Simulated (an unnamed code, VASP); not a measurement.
**CuSbSe4 in VASP and in the unnamed code**

Contents of INCAR:

```
PREC = Accurate
ENCUT = 600
EDIFF = 1E-6
ISMEAR = 0
SIGMA = 0.1
LREAL = False
LASPH = True
NELM = 80
ALGO = Normal
ISIF = 3
LWAVE = False
LCHARG = False
GGA = PE
IBRION = 2
NSW = 100
EDIFFG = -0.01
```

Contents of KPOINTS:

```
regular mesh
0
Gamma
  12 12 4
```

POSCAR

```
CuSbSe4
1.0
    3.8741368466      0.0000000000      0.0000000000
   -1.9370684233      3.3551009269      0.0000000000
    0.0000000000      0.0000000000     10.5988060523
Cu Sb Se
1 1 4
Direct
    0.6666666667      0.3333333333      0.5000000000
    0.6666666667      0.3333333333      0.0000000000
    0.3333333333      0.6666666667      0.6188438386
    0.0000000000      0.0000000000      0.8245229321
    0.0000000000      0.0000000000      0.1754770679
    0.3333333333      0.6666666667      0.3811561614
```

Input for the unnamed code:

```yaml
crystal:
  lattice:
    - [3.8741368466, 0.0, 0.0]
    - [-1.9370684233, 3.3551009269, 0.0]
    - [0.0, 0.0, 10.5988060523]
  atoms:
    - { symbol: Cu, position: [0.6666666667, 0.3333333333, 0.5] }
    - { symbol: Sb, position: [0.6666666667, 0.3333333333, 0.0] }
    - { symbol: Se, position: [0.3333333333, 0.6666666667, 0.6188438386] }
    - { symbol: Se, position: [0.0, 0.0, 0.8245229321] }
    - { symbol: Se, position: [0.0, 0.0, 0.1754770679] }
    - { symbol: Se, position: [0.3333333333, 0.6666666667, 0.3811561614] }
basis:
  ecutwfc: 420
kpoints:
  mp_grid: { grid: [12, 12, 4] }
hamiltonian:
  xc: pbe
scf:
  occupations: { method: gaussian, width: 0.1 }
output:
  forces: true
  stress: true
  eigenvalues: true
relax:
  adjacent_minimum: "off"
  f_tol: 0.01
  max_steps: 80
  cell: { stress_tol: 0.05 }
```

Change from the starting cell: species swapped into the TaWSe4 type (P-6m2, No. 187).

Alike in both runs: task relaxation of cell and atoms; functional PBE; k mesh 12 × 12 × 4; occupations gaussian, width 0.1 eV; no spin polarisation.

```csv
,VASP,unnamed code
version,VASP 6.6.1,unnamed code
potentials or method,"VASP PAW PBE potentials, release 64 (Cu, Sb, Se)","scalar-relativistic, plane waves, PAW"
plane-wave cutoff (eV),600,420
valence electrons in the cell,40,98
```

|  | VASP | unnamed code | unnamed code less VASP |
| --- | --- | --- | --- |
| gap on the k mesh at the Fermi level, each at its own relaxed structure (eV) | none | none | - |
| relaxed volume (Å³/atom) | 23.07 | 23.09 | +0.019 |
| relaxed length of the cell vector where the two differ most in proportion (Å) | 10.944 | 10.953 | +0.0086 |

A gap of «none» marks a metal or a gap that the smearing closes. VASP's potentials hold 40 valence electrons a cell and the unnamed code's 98, so a difference there can come from the potentials and not from the codes.

Neither program's run includes spin-orbit coupling.

How long it took:

|  | VASP | unnamed code |
| --- | --- | --- |
| wall time | not given | 272 s |
| run on | 1 core | 1 thread |
| processor | AMD EPYC 9R45 (Zen 5) | Arm Neoverse V1 |
| launch command | `mpirun -np 1 vasp_std > vasp.out` | `dft run input.yaml --threads 1 --pin off --max-ram 2560MiB --backend cpu --events-out ev --progress --plain --runs-dir out` |

Each run was timed once on a shared host, so it is rough. The unnamed code's time covers its whole relaxation, of 5 steps. The unnamed code was a development build. These times show the scale of the cost.
